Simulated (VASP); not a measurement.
# Te2Mo in VASP: single point with r2SCAN

Aim: the single point of Te2Mo with r2SCAN.

Program: VASP 6.6.1. These are calculated values, not measurements. Logs are shortened: lines on timing, memory, paths and dates and some standing lists are left out, and cuts for length are marked.

### 1 The cell of the first run

The cell holds a slab with vacuum, 6 atoms: a = 3.847 Å, b = 3.847 Å, c = 22.752 Å, α = 90.00°, β = 90.00°, γ = 120.00°.

### 2 Single point, r2SCAN (strain +0.080 along x and y, -0.080 along z)

File POSCAR:

```
Te2Mo
1.0
    3.8473789715      0.0000000000      0.0000000000
   -1.9236894858      3.3319279273      0.0000000000
    0.0000000000      0.0000000000     22.7517376597
Te Mo
4 2
Direct
    0.3333333333      0.6666666667      0.0765285846
    0.6666666667      0.3333333333      0.7787587513
    0.6666666667      0.3333333333      0.9234714154
    0.3333333333      0.6666666667      0.2212412487
    0.3333333333      0.6666666667      0.8510711437
    0.6666666667      0.3333333333      0.1489288563
```

File INCAR.step1:

```
SYSTEM = Te2Mo
ALGO = Normal
EDIFF = 1E-4
ENCUT = 520
GGA = PE
ISMEAR = 0
LASPH = .TRUE.
LCHARG = .FALSE.
LREAL = .FALSE.
LWAVE = .TRUE.
NBANDS = 35
NELM = 60
PREC = Accurate
SIGMA = 0.05
```

File INCAR.step2:

```
SYSTEM = Te2Mo
ALGO = Normal
EDIFF = 1E-6
ENCUT = 520
ISIF = 2
ISMEAR = 0
ISTART = 1
LASPH = .TRUE.
LCHARG = .TRUE.
LELF = .TRUE.
LMIXTAU = .TRUE.
LREAL = .FALSE.
LVHAR = .TRUE.
LWAVE = .FALSE.
METAGGA = R2SCAN
NBANDS = 35
NELM = 60
PREC = Accurate
SIGMA = 0.05
```

File KPOINTS:

```
k-points
0
G
  12 12 2
  0 0 0
```

Potentials or basis: VASP PAW PBE potentials, release 64 (Te, Mo_sv).

On the command line:

```sh
> cat potpaw_PBE.64/Te/POTCAR potpaw_PBE.64/Mo_sv/POTCAR > POTCAR
> cp INCAR.step1 INCAR
> mpirun -np 1 vasp_std > vasp.out
> cp INCAR.step2 INCAR
> mpirun -np 1 vasp_std > vasp.out
```

OUTCAR:

```text
SYSTEM = Te2Mo
   EDIFF = 1E-6
   ENCUT = 520
   ISIF = 2
   ISMEAR = 0
   ISTART = 1
   LASPH = .TRUE.
   LREAL = .FALSE.
   METAGGA = R2SCAN
   NELM = 60
   PREC = Accurate

 ion  position               nearest neighbor table
   1  0.333  0.667  0.077-   6 2.77   6 2.77   6 2.77   4 3.29
   2  0.667  0.333  0.779-   5 2.76   5 2.76   5 2.76   3 3.29
   3  0.667  0.333  0.923-   5 2.77   5 2.77   5 2.77   2 3.29
   4  0.333  0.667  0.221-   6 2.76   6 2.76   6 2.76   1 3.29
   5  0.333  0.667  0.851-   2 2.76   2 2.76   2 2.76   3 2.77   3 2.77   3 2.77
   6  0.667  0.333  0.149-   4 2.76   4 2.76   4 2.76   1 2.77   1 2.77   1 2.77

  LATTYP: Found a hexagonal cell.
 ALAT       =     3.8473789715
 C/A-ratio  =     5.9135681274

  Lattice vectors:

 A1 = (   3.8473789715,   0.0000000000,   0.0000000000)
 A2 = (  -1.9236894858,   3.3319279273,   0.0000000000)
 A3 = (   0.0000000000,   0.0000000000,  22.7517376597)

Analysis of symmetry for initial positions (statically):
=====================================================================
 Subroutine PRICEL returns:
 Original cell was already a primitive cell.

 Routine SETGRP: Setting up the symmetry group for a
 hexagonal supercell.

 Subroutine GETGRP returns: Found 12 space group operations
 (whereof 12 operations were pure point group operations)
 out of a pool of 24 trial point group operations.

The static configuration has the point symmetry D_3d.

Analysis of symmetry for dynamics (positions and initial velocities):
=====================================================================
 Subroutine PRICEL returns:
 Original cell was already a primitive cell.

 Routine SETGRP: Setting up the symmetry group for a
 hexagonal supercell.

 Subroutine GETGRP returns: Found 12 space group operations
 (whereof 12 operations were pure point group operations)
 out of a pool of 24 trial point group operations.

The dynamic configuration has the point symmetry D_3d.

 Subroutine INISYM returns: Found 12 space group operations
 (whereof 12 operations are pure point group operations),
 and found     1 'primitive' translations

----------------------------------------------------------------------------------------

                                     Primitive cell

  volume of cell :     291.6588

  direct lattice vectors                    reciprocal lattice vectors
     3.847378971  0.000000000  0.000000000     0.259917208  0.150063270  0.000000000
    -1.923689486  3.331927927  0.000000000     0.000000000  0.300126540  0.000000000
     0.000000000  0.000000000 22.751737660     0.000000000  0.000000000  0.043952687

  length of vectors
     3.847378971  3.847378972 22.751737660     0.300126540  0.300126540  0.043952687

  position of ions in fractional coordinates (direct lattice)
     0.333333333  0.666666667  0.076528585
     0.666666667  0.333333333  0.778758751
     0.666666667  0.333333333  0.923471415
     0.333333333  0.666666667  0.221241249
     0.333333333  0.666666667  0.851071144
     0.666666667  0.333333333  0.148928856

  ion indices of the primitive-cell ions
   primitive index   ion index
                 1           1
                 2           2
                 3           3
                 4           4
                 5           5
                 6           6

----------------------------------------------------------------------------------------

 KPOINTS: k-points

Automatic generation of k-mesh.
 Grid dimensions read from file:
 generate k-points for:   12   12    2

 Generating k-lattice:

  Cartesian coordinates                     Fractional coordinates (reciprocal lattice)
     0.021659767  0.012505272  0.000000000     0.083333333  0.000000000  0.000000000
     0.000000000  0.025010545  0.000000000     0.000000000  0.083333333  0.000000000
     0.000000000  0.000000000  0.021976343     0.000000000  0.000000000  0.500000000

  Length of vectors
     0.025010545  0.025010545  0.021976343

  Shift w.r.t. Gamma in fractional coordinates (k-lattice)
     0.000000000  0.000000000  0.000000000

 Subroutine IBZKPT returns following result:
 ===========================================

 Found     38 irreducible k-points:

 Following reciprocal coordinates:
            Coordinates               Weight
  0.000000  0.000000  0.000000      1.000000
  0.083333  0.000000  0.000000      6.000000
  0.166667 -0.000000  0.000000      6.000000
  0.250000  0.000000  0.000000      6.000000
  0.333333 -0.000000  0.000000      6.000000
  0.416667 -0.000000  0.000000      6.000000
[... 16 lines left out ...]
  0.250000  0.000000  0.500000      6.000000
  0.333333 -0.000000  0.500000      6.000000
 [... further k-points ...]
   k-points           NKPTS =     38   k-points in BZ     NKDIM =     38   number of bands    NBANDS=     35
   number of dos      NEDOS =    301   number of ions     NIONS =      6
   total plane-waves  NPLWV = 162000
   dimension x,y,z NGX =    30 NGY =   30 NGZ =  180
   dimension x,y,z NGXF=    60 NGYF=   60 NGZF=  360
   ions per type =               4   2
   NGX,Y,Z   is equivalent  to a cutoff of  12.96, 12.96, 13.15 a.u.
   NGXF,Y,Z  is equivalent  to a cutoff of  25.93, 25.93, 26.31 a.u.
 SYSTEM =  Te2Mo
   PREC   = accura    normal or accurate (medium, high low for compatibility)
   ISTART =      1    job   : 0-new  1-cont  2-samecut
   ICHARG =      0    charge: 1-file 2-atom 10-const
   ISPIN  =      1    spin polarized calculation?
   LNONCOLLINEAR =      F non collinear calculations
   LSORBIT =      F    spin-orbit coupling
   LASPH  =      T    aspherical Exc in radial PAW
   ENCUT  =  520.0 eV  38.22 Ry    6.18 a.u.   7.15  7.15 42.30*2*pi/ulx,y,z
   NELM   =     60;   NELMIN=  2; NELMDL=  0     # of ELM steps
   EDIFF  = 0.1E-05   stopping-criterion for ELM
   LREAL  =      F    real-space projection
   EDIFFG = 0.1E-04   stopping-criterion for IOM
   NSW    =      0    number of steps for IOM
   IBRION =     -1    ionic relax: 0-MD 1-quasi-New 2-CG
   NFREE  =      0    steps in history (QN), initial steepest desc. (CG)
   ISIF   =      2    stress and relaxation
   ISYM   =      2    0-nonsym 1-usesym 2-fastsym
   POTIM  = 0.5000    time-step for ionic-motion
   TEBEG  =    0.0;   TEEND  =   0.0 temperature during run
   PSTRESS=    0.0 pullay stress
   NELECT =      52.0000    total number of electrons
   NUPDOWN=      -1.0000    fix difference up-down
   EMIN   =  10.00;   EMAX   =-10.00  energy-range for DOS
   EFERMI =   0.00;   METHOD = LEGACY
   ISMEAR =     0;   SIGMA  =   0.05  broadening in eV -4-tet -1-fermi 0-gaus
   EFERMI_NEDOS =   21; number of points for ismear=-14 and -15
   IALGO  =     38    algorithm
   IMIX   =      4    mixing-type and parameters
     AMIX     =   0.40;   BMIX     =  1.00
     AMIX_MAG =   1.60;   BMIX_MAG =  1.00
  volume/ion in A,a.u.               =      48.61       328.04
  Fermi-wavevector in a.u.,A,eV,Ry     =   0.921406  1.741204 11.551190  0.848988
  Thomas-Fermi vector in A             =   2.046819
   LORBIT       =      0    0 simple, 1 ext, 2 COOP (PROOUT), +10 PAW based schemes
   METAGGA = R2SCAN    functional components
   LHFCALC =     F    Hartree Fock is set to
   AEXX    =    0.0000 exact exchange contribution
   IVDW    =     0    specifies the selected vdW correction
   LEPSILON=     F    determine dielectric tensor
   LRPA    =     F    only Hartree local field effects (RPA)
 non-spin polarized calculation
 Gauss-broadening in eV      SIGMA  =   0.05
  energy-cutoff  :      520.00
  volume of cell :      291.66
 maximum number of plane-waves:      7902
 NGX is ok and might be reduce to    30

 number of electron      51.9999997 magnetization

 Free energy of the ion-electron system (eV)
  ---------------------------------------------------
  ext. energy  EPLUGINS =         0.00000000
  ---------------------------------------------------
  free energy    TOTEN  =      -154.70206814 eV

  energy without entropy =     -154.69956717  energy(sigma->0) =     -154.70081765

 E-fermi :   1.9589     XC(G=0):  -6.3700

 val. band max:        1.8183752418   @ k =   0.3333   0.3333   0.0000
 cond. band min:       1.9999955365   @ k =   0.3333   0.2500   0.5000
 fundamental gap:      0.1816202947
 Fermi energy:         1.9589068703

 k-point     1 :       0.0000    0.0000    0.0000
  band No.  band energies     occupation
      1     -61.3275      2.00000
      2     -61.3275      2.00000
      3     -34.7353      2.00000
      4     -34.7353      2.00000
      5     -34.7353      2.00000
      6     -34.7353      2.00000
[... 27 lines left out ...]
     34       4.4279      0.00000
     35       6.3929      0.00000

 k-point     2 :       0.0833    0.0000    0.0000
  band No.  band energies     occupation
      1     -61.3273      2.00000
      2     -61.3273      2.00000
      3     -34.7391      2.00000
      4     -34.7391      2.00000
      5     -34.7362      2.00000
      6     -34.7362      2.00000
[... 27 lines left out ...]
     34       4.2621      0.00000
     35       6.6572      0.00000

 k-point     3 :       0.1667   -0.0000    0.0000
  band No.  band energies     occupation
      1     -61.3267      2.00000
      2     -61.3267      2.00000
      3     -34.7495      2.00000
      4     -34.7495      2.00000
      5     -34.7385      2.00000
      6     -34.7385      2.00000
[... 27 lines left out ...]
     34       4.4066      0.00000
     35       6.9847      0.00000

 k-point     4 :       0.2500    0.0000    0.0000
  band No.  band energies     occupation
      1     -61.3259      2.00000
      2     -61.3259      2.00000
      3     -34.7637      2.00000
      4     -34.7637      2.00000
      5     -34.7418      2.00000
      6     -34.7418      2.00000
[... 27 lines left out ...]
     34       4.7313      0.00000
     35       7.3188      0.00000

 k-point     5 :       0.3333   -0.0000    0.0000
  band No.  band energies     occupation
      1     -61.3251      2.00000
      2     -61.3251      2.00000
      3     -34.7779      2.00000
      4     -34.7779      2.00000
      5     -34.7450      2.00000
      6     -34.7450      2.00000
[... 638 lines left out ...]
 k-point    22 :       0.1667   -0.0000    0.5000
  band No.  band energies     occupation
      1     -61.3267      2.00000
      2     -61.3267      2.00000
      3     -34.7495      2.00000
      4     -34.7495      2.00000
      5     -34.7385      2.00000
      6     -34.7385      2.00000
[... 27 lines left out ...]
     34       4.4066      0.00000
     35       7.0306      0.00000

 k-point    23 :       0.2500    0.0000    0.5000
  band No.  band energies     occupation
      1     -61.3259      2.00000
      2     -61.3259      2.00000
      3     -34.7637      2.00000
      4     -34.7637      2.00000
      5     -34.7418      2.00000
      6     -34.7418      2.00000
[... 27 lines left out ...]
     34       4.7313      0.00000
     35       7.4221      0.00000

 k-point    24 :       0.3333   -0.0000    0.5000
  band No.  band energies     occupation
      1     -61.3251      2.00000
      2     -61.3251      2.00000
      3     -34.7779      2.00000
      4     -34.7779      2.00000
      5     -34.7450      2.00000
      6     -34.7450      2.00000
[... 27 lines left out ...]
     34       4.9948      0.00000
     35       6.7082      0.00000

 [... further k-points ...]

------------------------ aborting loop because EDIFF is reached ----------------------------------------

  FORCE on cell =-STRESS in cart. coord.  units (eV):
  Direction    XX          YY          ZZ          XY          YZ          ZX
  --------------------------------------------------------------------------------------
  -------------------------------------------------------------------------------------
  Total       -8.4135006     -8.4135006      4.8324323      0.0000000      0.0000000      0.0000000
  in kB      -46.2181095    -46.2181095     26.5461303      0.0000000      0.0000000      0.0000000
  external PRESSURE =     -21.9633629 kB  Pullay stress =       0.0000000 kB

 VOLUME and BASIS-vectors are now :
 -----------------------------------------------------------------------------
  energy-cutoff  :      520.00
  volume of cell :      291.66
      direct lattice vectors                 reciprocal lattice vectors
     3.847378971  0.000000000  0.000000000     0.259917208  0.150063270  0.000000000
    -1.923689486  3.331927927  0.000000000     0.000000000  0.300126540  0.000000000
     0.000000000  0.000000000 22.751737660     0.000000000  0.000000000  0.043952687

 POSITION                                       TOTAL-FORCE (eV/Angst)
 -----------------------------------------------------------------------------------
     -0.00000      2.22129      1.74116        -0.000000      0.000000     -0.628690
      1.92369      1.11064     17.71811        -0.000000      0.000000     -0.805664
      1.92369      1.11064     21.01058         0.000000     -0.000000      0.628690
     -0.00000      2.22129      5.03362         0.000000     -0.000000      0.805664
     -0.00000      2.22129     19.36335         0.000000     -0.000000      0.156608
      1.92369      1.11064      3.38839        -0.000000      0.000000     -0.156608
 -----------------------------------------------------------------------------------
    total drift:                               -0.000000      0.000000      0.000000

  FREE ENERGIE OF THE ION-ELECTRON SYSTEM (eV)
  ---------------------------------------------------
  free  energy   TOTEN  =      -154.7020681409 eV

  energy  without entropy=     -154.6995671658  energy(sigma->0) =     -154.70081765
```

Run time: 69 min. Hardware: 1 thread of Intel Xeon 8259CL, shared host; peak memory 0.65 GiB.

Results:

```yaml
Free_energy: -154.7021 eV
Largest_force: 0.806 eV/Å
Band_gap_on_the_k_mesh: zero (bands 26 and 27 overlap by 0.38 eV)
```

Forces in eV/Å, atoms in the order of the input:
```
Te   0.000  0.000 -0.629
Te   0.000  0.000 -0.806
Te   0.000  0.000  0.629
Te   0.000  0.000  0.806
Mo   0.000  0.000  0.157
Mo   0.000  0.000 -0.157
```

Levels at points of the mesh, in eV from the Fermi level:
| k point | band 23 | band 24 | band 25 | band 26 | band 27 | band 28 | band 29 | band 30 |
| --- | --- | --- | --- | --- | --- | --- | --- | --- |
| (0.00, 0.00, 0.00) | -1.69 | -0.63 | -0.27 | 0.24 | 1.97 | 1.97 | 2.03 | 2.03 |
| (0.50, 0.00, 0.00) | -1.55 | -1.41 | -1.06 | -0.97 | 0.39 | 0.43 | 0.58 | 0.60 |
| (0.00, 0.00, 0.50) | -1.69 | -0.63 | -0.27 | 0.24 | 1.97 | 1.97 | 2.03 | 2.03 |
| (0.50, 0.00, 0.50) | -1.55 | -1.41 | -1.06 | -0.97 | 0.39 | 0.43 | 0.58 | 0.60 |

Caveat: the cell differs from its parent crystal (strain +0.080 along x and y, -0.080 along z); there is no dipole correction, which matters where the two faces differ; the PAW data sets were made with another functional, which shifts forces and pressure a little; spin-orbit coupling is left out, which moves the levels of the heavy elements.

The gap in the log of VASP goes by the Fermi energy; the results here count the filled bands.